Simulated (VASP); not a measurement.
A run of VASP 6.6.1:

File INCAR:

```
SYSTEM = InGaAs2
PREC = Accurate ; ENCUT = 500
EDIFF = 1E-6 ; ISMEAR = 0
SIGMA = 0.05 ; LREAL = .FALSE.
LASPH = .TRUE. ; NELM = 120
ALGO = Normal ; ISIF = 2
LWAVE = .FALSE. ; LCHARG = .TRUE.
GGA = PS ; LELF = .TRUE.
LVHAR = .TRUE. ; NBANDS = 26
GGA_COMPAT = .FALSE.
```

The input KPOINTS:

```
regular mesh
0
G
  6 6 5
  0 0 0
```

The input POSCAR:

```
InGaAs2
1.0
    4.2250012014      0.0000000000      0.0000000000
    0.0000000000      4.2250012014      0.0000000000
    0.0000000000      0.0000000000      5.9621480000
In As Ga
1 2 1
Direct
    0.0000000000      0.0000000000      0.5000000000
    0.0000000000      0.5000000000      0.2315250000
    0.5000000000      0.0000000000      0.7684750000
    0.5000000000      0.5000000000      0.0000000000
```

Potentials or basis: VASP PAW PBE potentials, release 64 (In_d, As, Ga_d).

Command:

```console
$ cat potpaw_PBE.64/In_d/POTCAR potpaw_PBE.64/As/POTCAR potpaw_PBE.64/Ga_d/POTCAR > POTCAR
$ mpirun -np 1 vasp_std > vasp.out
```

Hardware: 1 thread of Intel Xeon 8481C, on a shared host.

**Question.** How long does it take, and how much memory?

**Answer.** Wall time 77 s on 1 thread of Intel Xeon 8481C (shared host), peak memory 0.26 GiB. Counts: scf iterations 13, k points 30.
